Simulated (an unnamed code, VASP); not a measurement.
## Two plane-wave programs on In

Contents of INCAR:

```
SYSTEM = In
PREC = Accurate
ENCUT = 520
EDIFF = 1E-6
ISMEAR = -1
SIGMA = 0.1
LREAL = .False.
LASPH = .True.
NELM = 60
ALGO = Normal
ISIF = 2
LWAVE = .False.
LCHARG = .False.
GGA = CA
NBANDS = 34
```

Contents of KPOINTS:

```
regular mesh
0
Gamma
  12 12 4
  0 0 0
```

The input POSCAR:

```
In
1.0
    3.1829796126      0.0000000000      0.0000000000
   -1.5914898063      2.7565412043      0.0000000000
    0.0000000000      0.0000000000     10.3278524749
In
4
Direct
    0.0000000000      0.0000000000      1.0000000000
    0.0000000000      0.0000000000      0.5000000000
    0.3333333333      0.6666666667      0.2500000000
    0.6666666667      0.3333333333      0.7500000000
```

Input for the unnamed code:

```yaml
crystal:
  lattice:
    - [3.1829796126, 0.0, 0.0]
    - [-1.5914898063, 2.7565412043, 0.0]
    - [0.0, 0.0, 10.3278524749]
  atoms:
    - { symbol: In, position: [0.0, 0.0, 1.0] }
    - { symbol: In, position: [0.0, 0.0, 0.5] }
    - { symbol: In, position: [0.3333333333, 0.6666666667, 0.25] }
    - { symbol: In, position: [0.6666666667, 0.3333333333, 0.75] }
hamiltonian:
  xc: lda
  pseudopotentials:
    kind: paw
    paw:
      In: "pseudopotentials/In.paw"
basis:
  ecutwfc: 420
  fft_grid_basis: typed
kpoints:
  mp_grid: { grid: [12, 12, 4], shift: [0, 0, 0] }
magnetization:
  spin_polarized: false
scf:
  occupations: { method: fermi_dirac, width: 0.1 }
  lower_state_search: "off"
output:
  stress: true
```

Alike in both runs: task single point; functional LDA; k mesh 12 × 12 × 4; occupations fermi-dirac, width 0.1 eV; no spin polarisation.

|  | VASP | unnamed code |
| --- | --- | --- |
| version | VASP 6.6.1 | unnamed code |
| potentials or method | VASP PAW LDA potentials, release 64 (In_d), cutoff 520 eV | plane waves (420 eV) with PAW, scalar-relativistic |
| valence electrons in the cell | 52 | 52 |

```csv
,VASP,unnamed code,unnamed code less VASP
pressure (GPa),5.2,5.2,-0.10
"traceless stress, the component that is largest in VASP (GPa)",0.11,0.11,+0.004
```

LDA's correlation is that of Perdew and Zunger in VASP and of Perdew and Wang (1992) in the unnamed code.
